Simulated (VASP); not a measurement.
# In3SbAs2 (P3m1) in VASP: further runs

In3SbAs2 is run at these levels: PBE; tasks: single point.

Everything below comes from runs of VASP 6.6.1. Logs are shortened: lines on timing, memory, paths and dates and some standing lists are left out, and cuts for length are marked.

**1. The cell of the first run**

It takes space group P3m1 (No. 156, trigonal). Conventional cell: a = 4.340 Å, b = 4.340 Å, c = 10.660 Å, α = 90.00°, β = 90.00°, γ = 120.00°. Within 3.4 Å of In (site symmetry 3m) lie 4 As at 2.61 to 2.63 Å. In (site symmetry 3m) has 3 As at 2.63 Å and 1 Sb at 2.77 Å within 3.5 Å. In (site symmetry 3m) has 1 As at 2.59 Å and 3 Sb at 2.73 Å within 3.4 Å. Within 3.6 Å of Sb (site symmetry 3m) lie 4 In at 2.73 to 2.77 Å. Within 3.4 Å of As (site symmetry 3m) lie 4 In at 2.61 to 2.63 Å. As (site symmetry 3m) has 4 In at 2.59 to 2.63 Å within 3.4 Å.

**2. Single point, PBE (28.99 Å³/atom)**

INCAR

```
ALGO = Normal
EDIFF = 1E-6
ENCUT = 520
GGA = PE
ISIF = 2
ISMEAR = 0
LASPH = True
LCHARG = False
LREAL = False
LWAVE = False
NBANDS = 36
NELM = 60
PREC = Accurate
SIGMA = 0.1
```

KPOINTS

```
k-points
0
Gamma
  12 12 4
```

POSCAR

```
In3SbAs2
1.0
    4.3404468156     -0.0000000280      0.0000000000
   -2.1702233836      3.7589372201      0.0000000000
    0.0000000000      0.0000000000     10.6602059073
In Sb As
3 1 2
Direct
    0.0000000000      0.0000000000      0.0003641294
    0.3333333333      0.6666666667      0.6796433694
    0.6666666667      0.3333333333      0.3190595057
    0.3333333333      0.6666666667      0.4196877931
    0.0000000000      0.0000000000      0.7555982071
    0.6666666667      0.3333333333      0.0756459952
```

Potentials or basis: VASP PAW PBE potentials, release 64 (In_d, Sb, As).

Launch:

```
> cat potpaw_PBE.64/In_d/POTCAR potpaw_PBE.64/Sb/POTCAR potpaw_PBE.64/As/POTCAR > POTCAR
> mpirun -np 1 vasp_std > vasp.out
```

OUTCAR:

```text
EDIFF = 1E-6
   ENCUT = 520
   GGA = PE
   ISIF = 2
   ISMEAR = 0
   LASPH = True
   LREAL = False
   NELM = 60
   PREC = Accurate

 ion  position               nearest neighbor table
   1  0.000  0.000  0.000-   5 2.61   6 2.63   6 2.63   6 2.63
   2  0.333  0.667  0.680-   5 2.63   5 2.63   5 2.63   4 2.77
   3  0.667  0.333  0.319-   6 2.59   4 2.73   4 2.73   4 2.73
   4  0.333  0.667  0.420-   3 2.73   3 2.73   3 2.73   2 2.77
   5  0.000  0.000  0.756-   1 2.61   2 2.63   2 2.63   2 2.63
   6  0.667  0.333  0.076-   3 2.59   1 2.63   1 2.63   1 2.63

  LATTYP: Found a hexagonal cell.
 ALAT       =     4.3404468156
 C/A-ratio  =     2.4560157883

  Lattice vectors:

 A1 = (   4.3404468156,  -0.0000000280,   0.0000000000)
 A2 = (  -2.1702233836,   3.7589372201,   0.0000000000)
 A3 = (   0.0000000000,   0.0000000000,  10.6602059073)

Analysis of symmetry for initial positions (statically):
=====================================================================
 Subroutine PRICEL returns:
 Original cell was already a primitive cell.

 Routine SETGRP: Setting up the symmetry group for a
 hexagonal supercell.

 Subroutine GETGRP returns: Found  6 space group operations
 (whereof  6 operations were pure point group operations)
 out of a pool of 24 trial point group operations.

The static configuration has the point symmetry C_3v.

Analysis of symmetry for dynamics (positions and initial velocities):
=====================================================================
 Subroutine PRICEL returns:
 Original cell was already a primitive cell.

 Routine SETGRP: Setting up the symmetry group for a
 hexagonal supercell.

 Subroutine GETGRP returns: Found  6 space group operations
 (whereof  6 operations were pure point group operations)
 out of a pool of 24 trial point group operations.

The dynamic configuration has the point symmetry C_3v.

 Subroutine INISYM returns: Found  6 space group operations
 (whereof  6 operations are pure point group operations),
 and found     1 'primitive' translations

----------------------------------------------------------------------------------------

                                     Primitive cell

  volume of cell :     173.9262

  direct lattice vectors                    reciprocal lattice vectors
     4.340446816 -0.000000028  0.000000000     0.230391028  0.133016320  0.000000000
    -2.170223384  3.758937220  0.000000000     0.000000002  0.266032643  0.000000000
     0.000000000  0.000000000 10.660205907     0.000000000  0.000000000  0.093806818

  length of vectors
     4.340446816  4.340446816 10.660205907     0.266032643  0.266032643  0.093806818

  position of ions in fractional coordinates (direct lattice)
     0.000000000  0.000000000  0.000364129
     0.333333333  0.666666667  0.679643369
     0.666666667  0.333333333  0.319059506
     0.333333333  0.666666667  0.419687793
     0.000000000  0.000000000  0.755598207
     0.666666667  0.333333333  0.075645995

  ion indices of the primitive-cell ions
   primitive index   ion index
                 1           1
                 2           2
                 3           3
                 4           4
                 5           5
                 6           6

----------------------------------------------------------------------------------------

 KPOINTS: k-points

Automatic generation of k-mesh.
 Grid dimensions read from file:
 generate k-points for:   12   12    4

 Generating k-lattice:

  Cartesian coordinates                     Fractional coordinates (reciprocal lattice)
     0.019199252  0.011084693  0.000000000     0.083333333  0.000000000  0.000000000
     0.000000000  0.022169387  0.000000000     0.000000000  0.083333333  0.000000000
     0.000000000  0.000000000  0.023451705     0.000000000  0.000000000  0.250000000

  Length of vectors
     0.022169387  0.022169387  0.023451705

  Shift w.r.t. Gamma in fractional coordinates (k-lattice)
     0.000000000  0.000000000  0.000000000

 Subroutine IBZKPT returns following result:
 ===========================================

 Found     69 irreducible k-points:

 Following reciprocal coordinates:
            Coordinates               Weight
  0.000000  0.000000  0.000000      1.000000
  0.083333  0.000000  0.000000      6.000000
  0.166667  0.000000  0.000000      6.000000
  0.250000  0.000000  0.000000      6.000000
  0.333333  0.000000  0.000000      6.000000
  0.416667  0.000000  0.000000      6.000000
[... 16 lines left out ...]
  0.166667  0.000000  0.250000      6.000000
 -0.000000  0.166667  0.250000      6.000000
 [... further k-points ...]
   k-points           NKPTS =     69   k-points in BZ     NKDIM =     69   number of bands    NBANDS=     36
   number of dos      NEDOS =    301   number of ions     NIONS =      6
   total plane-waves  NPLWV =  81920
   dimension x,y,z NGX =    32 NGY =   32 NGZ =   80
   dimension x,y,z NGXF=    64 NGYF=   64 NGZF=  160
   ions per type =               3   1   2
   NGX,Y,Z   is equivalent  to a cutoff of  12.26, 12.26, 12.48 a.u.
   NGXF,Y,Z  is equivalent  to a cutoff of  24.51, 24.51, 24.95 a.u.
 SYSTEM =  unknown system
   PREC   = accura    normal or accurate (medium, high low for compatibility)
   ISTART =      0    job   : 0-new  1-cont  2-samecut
   ICHARG =      2    charge: 1-file 2-atom 10-const
   ISPIN  =      1    spin polarized calculation?
   LNONCOLLINEAR =      F non collinear calculations
   LSORBIT =      F    spin-orbit coupling
   LASPH  =      T    aspherical Exc in radial PAW
   ENCUT  =  520.0 eV  38.22 Ry    6.18 a.u.   8.07  8.07 19.82*2*pi/ulx,y,z
   NELM   =     60;   NELMIN=  2; NELMDL= -5     # of ELM steps
   EDIFF  = 0.1E-05   stopping-criterion for ELM
   LREAL  =      F    real-space projection
   EDIFFG = 0.1E-04   stopping-criterion for IOM
   NSW    =      0    number of steps for IOM
   IBRION =     -1    ionic relax: 0-MD 1-quasi-New 2-CG
   NFREE  =      0    steps in history (QN), initial steepest desc. (CG)
   ISIF   =      2    stress and relaxation
   ISYM   =      2    0-nonsym 1-usesym 2-fastsym
   POTIM  = 0.5000    time-step for ionic-motion
   TEBEG  =    0.0;   TEEND  =   0.0 temperature during run
   PSTRESS=    0.0 pullay stress
   NELECT =      54.0000    total number of electrons
   NUPDOWN=      -1.0000    fix difference up-down
   EMIN   =  10.00;   EMAX   =-10.00  energy-range for DOS
   EFERMI =   0.00;   METHOD = LEGACY
   ISMEAR =     0;   SIGMA  =   0.10  broadening in eV -4-tet -1-fermi 0-gaus
   EFERMI_NEDOS =   21; number of points for ismear=-14 and -15
   IALGO  =     38    algorithm
   IMIX   =      4    mixing-type and parameters
     AMIX     =   0.40;   BMIX     =  1.00
     AMIX_MAG =   1.60;   BMIX_MAG =  1.00
  volume/ion in A,a.u.               =      28.99       195.62
  Fermi-wavevector in a.u.,A,eV,Ry     =   1.108539  2.094835 16.719643  1.228859
  Thomas-Fermi vector in A             =   2.245068
   LORBIT       =      0    0 simple, 1 ext, 2 COOP (PROOUT), +10 PAW based schemes
   GGA     = PE    functional components
   LHFCALC =     F    Hartree Fock is set to
   AEXX    =    0.0000 exact exchange contribution
   IVDW    =     0    specifies the selected vdW correction
   LEPSILON=     F    determine dielectric tensor
   LRPA    =     F    only Hartree local field effects (RPA)
 non-spin polarized calculation
 Gauss-broadening in eV      SIGMA  =   0.10
  energy-cutoff  :      520.00
  volume of cell :      173.93
 maximum number of plane-waves:      4720
   NGX = 17   NGY = 17   NGZ = 39

 number of electron      54.0000008 magnetization

 Free energy of the ion-electron system (eV)
  ---------------------------------------------------
  ext. energy  EPLUGINS =         0.00000000
  ---------------------------------------------------
  free energy    TOTEN  =       -22.00591110 eV

  energy without entropy =      -22.00546628  energy(sigma->0) =      -22.00568869

 E-fermi :   5.3657     XC(G=0):  -9.0604

 val. band max:        5.3224740548   @ k =   0.0000   0.0000   0.0000
 cond. band min:       5.5136269329   @ k =   0.0000   0.0000   0.2500
 fundamental gap:      0.1911528781
 Fermi energy:         5.3656814856

 k-point     1 :       0.0000    0.0000    0.0000
  band No.  band energies     occupation
      1      -9.7071      2.00000
      2      -9.6390      2.00000
      3      -9.6023      2.00000
      4      -9.6023      2.00000
      5      -9.5807      2.00000
      6      -9.5807      2.00000
[... 28 lines left out ...]
     35       9.3247      0.00000
     36       9.5086      0.00000

 k-point     2 :       0.0833    0.0000    0.0000
  band No.  band energies     occupation
      1      -9.7102      2.00000
      2      -9.6417      2.00000
      3      -9.6051      2.00000
      4      -9.5997      2.00000
      5      -9.5801      2.00000
      6      -9.5776      2.00000
[... 28 lines left out ...]
     35       9.3914      0.00000
     36       9.4421      0.00000

 k-point     3 :       0.1667    0.0000    0.0000
  band No.  band energies     occupation
      1      -9.7196      2.00000
      2      -9.6529      2.00000
      3      -9.6090      2.00000
      4      -9.5928      2.00000
      5      -9.5761      2.00000
      6      -9.5691      2.00000
[... 28 lines left out ...]
     35       9.5912      0.00000
     36       9.7393      0.00000
[... 742 lines left out ...]
 k-point    23 :       0.1667    0.0000    0.2500
  band No.  band energies     occupation
      1      -9.7197      2.00000
      2      -9.6531      2.00000
      3      -9.6087      2.00000
      4      -9.5928      2.00000
      5      -9.5761      2.00000
      6      -9.5691      2.00000
[... 28 lines left out ...]
     35       9.4312      0.00000
     36       9.9649      0.00000

 k-point    24 :      -0.0000    0.1667    0.2500
  band No.  band energies     occupation
      1      -9.7199      2.00000
      2      -9.6525      2.00000
      3      -9.6091      2.00000
      4      -9.5924      2.00000
      5      -9.5761      2.00000
      6      -9.5694      2.00000
[... 28 lines left out ...]
     35       9.6291      0.00000
     36       9.6961      0.00000

 [... further k-points ...]

------------------------ aborting loop because EDIFF is reached ----------------------------------------

  FORCE on cell =-STRESS in cart. coord.  units (eV):
  Direction    XX          YY          ZZ          XY          YZ          ZX
  --------------------------------------------------------------------------------------
  -------------------------------------------------------------------------------------
  Total        5.6003957      5.6003957      5.6225859     -0.0000000     -0.0000000      0.0000000
  in kB       51.5898412     51.5898412     51.7942536     -0.0000000     -0.0000000      0.0000000
  external PRESSURE =      51.6579786 kB  Pullay stress =       0.0000000 kB

 VOLUME and BASIS-vectors are now :
 -----------------------------------------------------------------------------
  energy-cutoff  :      520.00
  volume of cell :      173.93
      direct lattice vectors                 reciprocal lattice vectors
     4.340446816 -0.000000028  0.000000000     0.230391028  0.133016320  0.000000000
    -2.170223384  3.758937220  0.000000000     0.000000002  0.266032643  0.000000000
     0.000000000  0.000000000 10.660205907     0.000000000  0.000000000  0.093806818

 POSITION                                       TOTAL-FORCE (eV/Angst)
 -----------------------------------------------------------------------------------
      0.00000      0.00000      0.00388        -0.000000     -0.000000      0.001698
      0.00000      2.50596      7.24514         0.000000      0.000000     -0.005302
      2.17022      1.25298      3.40124        -0.000000      0.000000      0.013166
      0.00000      2.50596      4.47396        -0.000000      0.000000     -0.004163
      0.00000      0.00000      8.05483        -0.000000     -0.000000     -0.003345
      2.17022      1.25298      0.80640        -0.000000      0.000000     -0.002055
 -----------------------------------------------------------------------------------
    total drift:                                0.000000      0.000000      0.000035

  FREE ENERGIE OF THE ION-ELECTRON SYSTEM (eV)
  ---------------------------------------------------
  free  energy   TOTEN  =       -22.0059111030 eV

  energy  without entropy=      -22.0054662763  energy(sigma->0) =      -22.00568869
```

It took 3.3 min on 1 thread of Intel Xeon 6975P-C (Granite Rapids), shared host; peak memory 0.53 GiB.

Results:

* Free energy: -22.0059 eV
* Pressure: 5.2 GPa
* Largest force: 0.013 eV/Å
* Band gap on the k mesh: zero (filled and empty bands touch)

Forces on the atoms (eV/Å):
```
In   0.000  0.000  0.002
In   0.000  0.000 -0.005
In   0.000  0.000  0.013
Sb   0.000  0.000 -0.004
As   0.000  0.000 -0.003
As   0.000  0.000 -0.002
```

Caveat: the cell stands under pressure; semilocal functionals underestimate gaps, and a narrow one can read as zero; spin-orbit coupling is left out, which moves the levels of the heavy elements.

**3. Single point, PBE (29.94 Å³/atom)**

This run uses another cell than the first one, of 29.94 Å³/atom.

INCAR is that of step 2.

KPOINTS is that of step 2.

POSCAR

```
In3SbAs2
1.0
    4.3884526738     -0.0000000283      0.0000000000
   -2.1942263124      3.8005115130      0.0000000000
    0.0000000000      0.0000000000     10.7720433999
In Sb As
3 1 2
Direct
    0.0000000000      0.0000000000      0.0003365738
    0.3333333333      0.6666666667      0.6793652693
    0.6666666667      0.3333333333      0.3194293452
    0.3333333333      0.6666666667      0.4191499759
    0.0000000000      0.0000000000      0.7556664993
    0.6666666667      0.3333333333      0.0760513364
```

Potentials or basis: VASP PAW PBE potentials, release 64 (In_d, Sb, As).

Launch:

```
> cat potpaw_PBE.64/In_d/POTCAR potpaw_PBE.64/Sb/POTCAR potpaw_PBE.64/As/POTCAR > POTCAR
> mpirun -np 1 vasp_std > vasp.out
```

Run time: 3.8 min. Hardware: 1 thread of Intel Xeon 6975P-C (Granite Rapids), shared host; peak memory 0.58 GiB.

Results (log left out):

* Free energy: -22.1546 eV
* Pressure: 3.1 GPa
* Largest force: 0.012 eV/Å
* Band gap on the k mesh: zero (filled and empty bands touch)

Forces on the atoms (eV/Å):
```
In   0.000  0.000  0.002
In   0.000  0.000 -0.005
In   0.000  0.000  0.012
Sb   0.000  0.000 -0.004
As   0.000  0.000 -0.003
As   0.000  0.000 -0.002
```

Levels at points of the mesh, in eV from the Fermi level:
| k point | band 23 | band 24 | band 25 | band 26 | band 27 | band 28 | band 29 | band 30 | band 31 | band 32 |
| --- | --- | --- | --- | --- | --- | --- | --- | --- | --- | --- |
| (0.00, 0.00, 0.00) | -1.07 | -1.07 | -0.84 | -0.40 | -0.04 | -0.04 | 0.19 | 1.36 | 3.23 | 3.23 |
| (0.50, 0.00, 0.00) | -2.68 | -2.59 | -2.46 | -1.94 | -1.39 | 1.06 | 1.41 | 1.50 | 1.92 | 3.49 |
| (0.00, 0.00, 0.50) | -1.48 | -0.95 | -0.95 | -0.14 | -0.14 | 0.16 | 0.38 | 1.63 | 3.38 | 3.64 |
| (0.50, 0.00, 0.50) | -3.03 | -2.59 | -2.21 | -1.33 | -1.18 | 0.40 | 1.30 | 1.75 | 2.51 | 2.79 |

Caveat: the cell stands under pressure; semilocal functionals underestimate gaps, and a narrow one can read as zero; spin-orbit coupling is left out, which moves the levels of the heavy elements.

The gap in the log of VASP goes by the Fermi energy; the results here count the filled bands.